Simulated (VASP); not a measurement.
# HoZnO2 (P6/mmm) in VASP: further runs

HoZnO2 is run at these levels: PBE; tasks: single point, relaxation of cell and atoms.

Program: VASP 6.6.1. These are calculated values, not measurements. Logs are shortened: lines on timing, memory, paths and dates and some standing lists are left out, and cuts for length are marked.

## 1. The cell of the first run

It takes space group P6/mmm (No. 191, hexagonal). The conventional cell has a = 4.134 Å, b = 4.134 Å, c = 7.560 Å, α = 90.00°, β = 90.00°, γ = 120.00°. Ho (site symmetry 6/mmm) has 2 O at 2.03 Å within 2.7 Å. Within 2.3 Å of Zn (site symmetry 6/mmm) lie 2 O at 1.75 Å. Within 2.3 Å of O (site symmetry 6mm) lie 1 Zn at 1.75 Å and 1 Ho at 2.03 Å.

The cell was generated, and may not be a known phase.

## 2. Single point, PBE

Input file INCAR:

```
SYSTEM = HoZnO2
PREC     = Accurate       ! precision mode
ENCUT    = 600            ! plane-wave cutoff, eV
EDIFF    = 1E-6           ! SCF threshold, eV
ISMEAR   = 0              ! smearing method
SIGMA    = 0.1            ! smearing width, eV
LREAL    = .False.        ! projectors in reciprocal space
LASPH    = .True.         ! aspherical terms in the spheres
NELM     = 200            ! most SCF steps
ALGO     = Normal         ! electronic algorithm
ISIF     = 2              ! what is computed and relaxed
LWAVE    = .False.        ! write WAVECAR
LCHARG   = .False.        ! write CHGCAR
GGA      = PE             ! functional
NBANDS   = 24             ! bands
GGA_COMPAT= .False.      
LMAXMIX  = 6              ! l up to which the mixer works
```

Input file KPOINTS:

```
regular mesh
0
Gamma
  12 12 6
  0 0 0
```

Input file POSCAR:

```
HoZnO2
1.0
    4.1340851884      0.0000000000      0.0000000000
   -2.0670425942      3.5802227946      0.0000000000
    0.0000000000      0.0000000000      7.5596807753
Ho Zn O
1 1 2
Direct
    0.0000000000      0.0000000000      0.5000000000
    0.0000000000      0.0000000000      0.0000000000
    0.0000000000      0.0000000000      0.2311857701
    0.0000000000      0.0000000000      0.7688142299
```

Potentials or basis: VASP PAW PBE potentials, release 64 (Ho_3, Zn, O), 4f in core.

On the command line:

```sh
cat potpaw_PBE.64/Ho_3/POTCAR potpaw_PBE.64/Zn/POTCAR potpaw_PBE.64/O/POTCAR > POTCAR
mpirun -np 1 vasp_std > vasp.out
```

OUTCAR:

```text
SYSTEM = HoZnO2
   PREC = Accurate
   ENCUT = 600
   EDIFF = 1E-6
   ISMEAR = 0
   LREAL = .False.
   LASPH = .True.
   NELM = 200
   ISIF = 2
   GGA = PE

 ion  position               nearest neighbor table
   1  0.000  0.000  0.500-   3 2.03   4 2.03
   2  0.000  0.000  0.000-   3 1.75   4 1.75
   3  0.000  0.000  0.231-   2 1.75   1 2.03
   4  0.000  0.000  0.769-   2 1.75   1 2.03

  LATTYP: Found a hexagonal cell.
 ALAT       =     4.1340851884
 C/A-ratio  =     1.8286223991

  Lattice vectors:

 A1 = (   4.1340851884,   0.0000000000,   0.0000000000)
 A2 = (  -2.0670425942,   3.5802227946,   0.0000000000)
 A3 = (   0.0000000000,   0.0000000000,   7.5596807753)

Analysis of symmetry for initial positions (statically):
=====================================================================
 Subroutine PRICEL returns:
 Original cell was already a primitive cell.

 Routine SETGRP: Setting up the symmetry group for a
 hexagonal supercell.

 Subroutine GETGRP returns: Found 24 space group operations
 (whereof 24 operations were pure point group operations)
 out of a pool of 24 trial point group operations.

The static configuration has the point symmetry D_6h.

Analysis of symmetry for dynamics (positions and initial velocities):
=====================================================================
 Subroutine PRICEL returns:
 Original cell was already a primitive cell.

 Routine SETGRP: Setting up the symmetry group for a
 hexagonal supercell.

 Subroutine GETGRP returns: Found 24 space group operations
 (whereof 24 operations were pure point group operations)
 out of a pool of 24 trial point group operations.

The dynamic configuration has the point symmetry D_6h.

 Subroutine INISYM returns: Found 24 space group operations
 (whereof 24 operations are pure point group operations),
 and found     1 'primitive' translations

----------------------------------------------------------------------------------------

                                     Primitive cell

  volume of cell :     111.8904

  direct lattice vectors                    reciprocal lattice vectors
     4.134085188  0.000000000  0.000000000     0.241891484  0.139656113  0.000000000
    -2.067042594  3.580222795  0.000000000     0.000000000  0.279312226  0.000000000
     0.000000000  0.000000000  7.559680775     0.000000000  0.000000000  0.132280718

  length of vectors
     4.134085188  4.134085188  7.559680775     0.279312226  0.279312226  0.132280718

  position of ions in fractional coordinates (direct lattice)
     0.000000000  0.000000000  0.500000000
     0.000000000  0.000000000  0.000000000
     0.000000000  0.000000000  0.231185770
     0.000000000  0.000000000  0.768814230

  ion indices of the primitive-cell ions
   primitive index   ion index
                 1           1
                 2           2
                 3           3
                 4           4

----------------------------------------------------------------------------------------

 KPOINTS: regular mesh

Automatic generation of k-mesh.
 Grid dimensions read from file:
 generate k-points for:   12   12    6

 Generating k-lattice:

  Cartesian coordinates                     Fractional coordinates (reciprocal lattice)
     0.020157624  0.011638009  0.000000000     0.083333333  0.000000000  0.000000000
     0.000000000  0.023276019  0.000000000     0.000000000  0.083333333  0.000000000
     0.000000000  0.000000000  0.022046786     0.000000000  0.000000000  0.166666667

  Length of vectors
     0.023276019  0.023276019  0.022046786

  Shift w.r.t. Gamma in fractional coordinates (k-lattice)
     0.000000000  0.000000000  0.000000000

 Subroutine IBZKPT returns following result:
 ===========================================

 Found     76 irreducible k-points:

 Following reciprocal coordinates:
            Coordinates               Weight
  0.000000  0.000000  0.000000      1.000000
  0.083333 -0.000000  0.000000      6.000000
  0.166667 -0.000000  0.000000      6.000000
  0.250000 -0.000000  0.000000      6.000000
  0.333333 -0.000000  0.000000      6.000000
  0.416667 -0.000000  0.000000      6.000000
[... 16 lines left out ...]
  0.250000 -0.000000  0.166667     12.000000
  0.333333 -0.000000  0.166667     12.000000
 [... further k-points ...]
   k-points           NKPTS =     76   k-points in BZ     NKDIM =     76   number of bands    NBANDS=     24
   number of dos      NEDOS =    301   number of ions     NIONS =      4
   total plane-waves  NPLWV =  77760
   dimension x,y,z NGX =    36 NGY =   36 NGZ =   60
   dimension x,y,z NGXF=    72 NGYF=   72 NGZF=  120
   ions per type =               1   1   2
   NGX,Y,Z   is equivalent  to a cutoff of  14.48, 14.48, 13.19 a.u.
   NGXF,Y,Z  is equivalent  to a cutoff of  28.95, 28.95, 26.39 a.u.
 SYSTEM =  HoZnO2
   PREC   = accura    normal or accurate (medium, high low for compatibility)
   ISTART =      0    job   : 0-new  1-cont  2-samecut
   ICHARG =      2    charge: 1-file 2-atom 10-const
   ISPIN  =      1    spin polarized calculation?
   LNONCOLLINEAR =      F non collinear calculations
   LSORBIT =      F    spin-orbit coupling
   LASPH  =      T    aspherical Exc in radial PAW
   ENCUT  =  600.0 eV  44.10 Ry    6.64 a.u.   8.26  8.26 15.10*2*pi/ulx,y,z
   NELM   =    200;   NELMIN=  2; NELMDL= -5     # of ELM steps
   EDIFF  = 0.1E-05   stopping-criterion for ELM
   LREAL  =      F    real-space projection
   EDIFFG = 0.1E-04   stopping-criterion for IOM
   NSW    =      0    number of steps for IOM
   IBRION =     -1    ionic relax: 0-MD 1-quasi-New 2-CG
   NFREE  =      0    steps in history (QN), initial steepest desc. (CG)
   ISIF   =      2    stress and relaxation
   ISYM   =      2    0-nonsym 1-usesym 2-fastsym
   POTIM  = 0.5000    time-step for ionic-motion
   TEBEG  =    0.0;   TEEND  =   0.0 temperature during run
   PSTRESS=    0.0 pullay stress
   NELECT =      33.0000    total number of electrons
   NUPDOWN=      -1.0000    fix difference up-down
   EMIN   =  10.00;   EMAX   =-10.00  energy-range for DOS
   EFERMI =   0.00;   METHOD = LEGACY
   ISMEAR =     0;   SIGMA  =   0.10  broadening in eV -4-tet -1-fermi 0-gaus
   EFERMI_NEDOS =   21; number of points for ismear=-14 and -15
   IALGO  =     38    algorithm
   IMIX   =      4    mixing-type and parameters
     AMIX     =   0.40;   BMIX     =  1.00
     AMIX_MAG =   1.60;   BMIX_MAG =  1.00
  volume/ion in A,a.u.               =      27.97       188.77
  Fermi-wavevector in a.u.,A,eV,Ry     =   1.089721  2.059273 16.156796  1.187491
  Thomas-Fermi vector in A             =   2.225930
   LORBIT       =      0    0 simple, 1 ext, 2 COOP (PROOUT), +10 PAW based schemes
   GGA     = PE    functional components
   LHFCALC =     F    Hartree Fock is set to
   AEXX    =    0.0000 exact exchange contribution
   IVDW    =     0    specifies the selected vdW correction
   LEPSILON=     F    determine dielectric tensor
   LRPA    =     F    only Hartree local field effects (RPA)
 non-spin polarized calculation
 Gauss-broadening in eV      SIGMA  =   0.10
  energy-cutoff  :      600.00
  volume of cell :      111.89
 maximum number of plane-waves:      3769
 NGX is ok and might be reduce to    36
   NGX = 17   NGY = 17   NGZ = 31

 number of electron      33.0000014 magnetization

 Free energy of the ion-electron system (eV)
  ---------------------------------------------------
  ext. energy  EPLUGINS =         0.00000000
  ---------------------------------------------------
  free energy    TOTEN  =       -20.88869361 eV

  energy without entropy =      -20.87924643  energy(sigma->0) =      -20.88397002

 E-fermi :  -0.4562     XC(G=0):  -7.4184

 val. band max:       -0.4601171015   @ k =   0.3333   0.0833   0.1667
 cond. band min:      -0.4439187967   @ k =   0.3333   0.0833   0.3333
 fundamental gap:      0.0161983048
 Fermi energy:        -0.4561622216

 k-point     1 :       0.0000    0.0000    0.0000
  band No.  band energies     occupation
      1     -24.6144      2.00000
      2     -24.5497      2.00000
      3     -24.5497      2.00000
      4     -18.3067      2.00000
      5     -16.9490      2.00000
      6      -8.1706      2.00000
[... 16 lines left out ...]
     23       5.0741      0.00000
     24       8.0144      0.00000

 k-point     2 :       0.0833   -0.0000    0.0000
  band No.  band energies     occupation
      1     -24.6136      2.00000
      2     -24.5558      2.00000
      3     -24.5512      2.00000
      4     -18.3044      2.00000
      5     -16.9472      2.00000
      6      -8.1693      2.00000
[... 16 lines left out ...]
     23       5.0984      0.00000
     24       7.5929      0.00000

 k-point     3 :       0.1667   -0.0000    0.0000
  band No.  band energies     occupation
      1     -24.6113      2.00000
      2     -24.5724      2.00000
      3     -24.5554      2.00000
      4     -18.2980      2.00000
      5     -16.9422      2.00000
      6      -8.1659      2.00000
[... 16 lines left out ...]
     23       5.2376      0.00000
     24       6.6929      0.00000

 k-point     4 :       0.2500   -0.0000    0.0000
  band No.  band energies     occupation
      1     -24.6082      2.00000
      2     -24.5948      2.00000
      3     -24.5610      2.00000
      4     -18.2893      2.00000
      5     -16.9355      2.00000
      6      -8.1615      2.00000
[... 16 lines left out ...]
     23       5.5919      0.00000
     24       5.6894      0.00000

 k-point     5 :       0.3333   -0.0000    0.0000
  band No.  band energies     occupation
      1     -24.6172      2.00000
      2     -24.6050      2.00000
      3     -24.5666      2.00000
      4     -18.2805      2.00000
      5     -16.9287      2.00000
      6      -8.1572      2.00000
[... 16 lines left out ...]
     23       4.8715      0.00000
     24       6.0990      0.00000

 k-point     6 :       0.4167   -0.0000    0.0000
  band No.  band energies     occupation
      1     -24.6335      2.00000
      2     -24.6027      2.00000
      3     -24.5707      2.00000
      4     -18.2741      2.00000
      5     -16.9237      2.00000
      6      -8.1540      2.00000
[... 16 lines left out ...]
     23       4.8268      0.00000
     24       5.0580      0.00000
[... 379 lines left out ...]
 k-point    21 :       0.0833   -0.0000    0.1667
  band No.  band energies     occupation
      1     -24.6150      2.00000
      2     -24.5558      2.00000
      3     -24.5512      2.00000
      4     -18.2371      2.00000
      5     -17.0396      2.00000
      6      -8.0194      2.00000
[... 16 lines left out ...]
     23       5.0262      0.00000
     24       7.7051      0.00000

 k-point    22 :       0.1667   -0.0000    0.1667
  band No.  band energies     occupation
      1     -24.6127      2.00000
      2     -24.5724      2.00000
      3     -24.5554      2.00000
      4     -18.2307      2.00000
      5     -17.0346      2.00000
      6      -8.0160      2.00000
[... 16 lines left out ...]
     23       5.2295      0.00000
     24       6.8333      0.00000

 k-point    23 :       0.2500   -0.0000    0.1667
  band No.  band energies     occupation
      1     -24.6096      2.00000
      2     -24.5948      2.00000
      3     -24.5610      2.00000
      4     -18.2221      2.00000
      5     -17.0277      2.00000
      6      -8.0114      2.00000
[... 16 lines left out ...]
     23       5.5324      0.00000
     24       5.9711      0.00000

 k-point    24 :       0.3333   -0.0000    0.1667
  band No.  band energies     occupation
      1     -24.6172      2.00000
      2     -24.6064      2.00000
      3     -24.5666      2.00000
      4     -18.2134      2.00000
      5     -17.0207      2.00000
      6      -8.0068      2.00000
[... 16 lines left out ...]
     23       4.8901      0.00000
     24       6.2104      0.00000

 [... further k-points ...]
[... 5 lines left out ...]
  --------------------------------------------------------------------------------------
  -------------------------------------------------------------------------------------
  Total       -0.0920655     -0.0920655      1.4930779      0.0000000     -0.0000000     -0.0000000
  in kB       -1.3183004     -1.3183004     21.3796266      0.0000000     -0.0000000     -0.0000000
  external PRESSURE =       6.2476753 kB  Pullay stress =       0.0000000 kB

 VOLUME and BASIS-vectors are now :
 -----------------------------------------------------------------------------
  energy-cutoff  :      600.00
  volume of cell :      111.89
      direct lattice vectors                 reciprocal lattice vectors
     4.134085188  0.000000000  0.000000000     0.241891484  0.139656113  0.000000000
    -2.067042594  3.580222795  0.000000000     0.000000000  0.279312226  0.000000000
     0.000000000  0.000000000  7.559680775     0.000000000  0.000000000  0.132280718

 POSITION                                       TOTAL-FORCE (eV/Angst)
 -----------------------------------------------------------------------------------
      0.00000      0.00000      3.77984        -0.000000      0.000000     -0.000000
      0.00000      0.00000      0.00000        -0.000000      0.000000     -0.000000
      0.00000      0.00000      1.74769         0.000000     -0.000000     -0.002150
      0.00000      0.00000      5.81199        -0.000000      0.000000      0.002150
 -----------------------------------------------------------------------------------
    total drift:                                0.000000     -0.000000      0.000000

  FREE ENERGIE OF THE ION-ELECTRON SYSTEM (eV)
  ---------------------------------------------------
  free  energy   TOTEN  =       -20.8886936143 eV

  energy  without entropy=      -20.8792464334  energy(sigma->0) =      -20.88397002
```

Run time: 3.1 min. Hardware: 1 thread of AMD EPYC 9R45 (Zen 5), shared host; peak memory 0.42 GiB.

What came out:

* Free energy: -20.8887 eV
* Pressure: 0.6 GPa
* Band gap on the k mesh: zero (an odd number of electrons rules out a gap without spin polarisation)

Forces in eV/Å, atoms in the order of the input:
```
Ho   0.000  0.000  0.000
Zn   0.000  0.000  0.000
O    0.000  0.000 -0.002
O    0.000  0.000  0.002
```

Levels at points of the mesh, in eV from the Fermi level:
```tsv
k point	band 13	band 14	band 15	band 16	band 17	band 18	band 19	band 20	band 21	band 22
(0.00, 0.00, 0.00)	-2.16	-2.16	-2.02	-2.02	-2.00	1.90	2.20	2.20	4.07	5.53
(0.50, 0.00, 0.00)	-2.61	-2.60	-2.29	-2.14	0.03	2.35	3.54	3.83	4.18	4.29
(0.00, 0.00, 0.50)	-2.61	-2.61	-1.98	-1.49	-1.49	2.21	2.21	2.24	5.17	5.17
(0.50, 0.00, 0.50)	-3.17	-2.76	-2.06	-1.59	0.04	2.44	2.88	4.29	4.43	4.48
```

Caveat: spin-orbit coupling is left out, which moves the levels of the heavy elements; the 4f electrons are frozen in the core, so they carry no moment and show no levels; an odd number of electrons without spin polarisation forces a metal; a magnetic or distorted state may lie lower; the run has no spin polarisation. Spin polarisation is off, so any magnetic state and its effect on volume and gap are missing.

(Part 1 of 2 ends here.)
